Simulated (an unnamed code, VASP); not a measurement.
HgTe: VASP beside the unnamed code

```
Hg Te
1.0
     4.52134    0.00000    0.00000
    -2.26067    3.91559    0.00000
     0.00000    0.00000   10.24086
Hg Te
3 3
Direct
  0.64882 0.64882 0.00000
  0.35118 0.00000 0.66667
  0.00000 0.35118 0.33333
  0.54448 0.54448 0.50000
  0.45552 0.00000 0.16667
  0.00000 0.45552 0.83333
```

Alike in both runs: functional PBE; dispersion D3(BJ); k mesh 12 × 12 × 4; occupations gaussian, width 0.02 eV; no spin polarisation.

The unnamed code relaxed the structure, and its values are those at the end. VASP's run is a single point on that final structure, the one shown.

|  | VASP | unnamed code |
| --- | --- | --- |
| version | VASP 6.6.1 | unnamed code |
| potentials or method | VASP PAW PBE potentials, release 64 (Hg, Te), cutoff 520 eV | scalar-relativistic, plane waves, PAW |
| valence electrons in the cell | 54 | 108 |

The unnamed code gave:

```
gap on the k mesh at the Fermi level (eV) : 0.41
least direct gap on the mesh (eV)         : 0.61
pressure (GPa)                            : 0.0
rms of the force components (eV/Å)        : 0.003
```

Task: Which values does VASP return?

Result: gap on the k mesh at the Fermi level (eV): 0.39; least direct gap on the mesh (eV): 0.60; pressure (GPa): 0.2; rms of the force components (eV/Å): 0.009.

VASP's potentials hold 54 valence electrons a cell and the unnamed code's 108, so a difference there can come from the potentials and not from the codes.

Neither program's run includes spin-orbit coupling.

Cost of the runs:

- unnamed code: 5.0 min of wall time on 1 thread of an Arm Neoverse V1, started by `dft run input.yaml --threads 1 --pin off --max-ram 2560MiB --backend cpu --events-out ev --progress --plain --runs-dir out`.

Each time is that of a single run on a shared host, so it is rough. The unnamed code's time covers its whole relaxation, of 4 steps. The unnamed code was a development build.
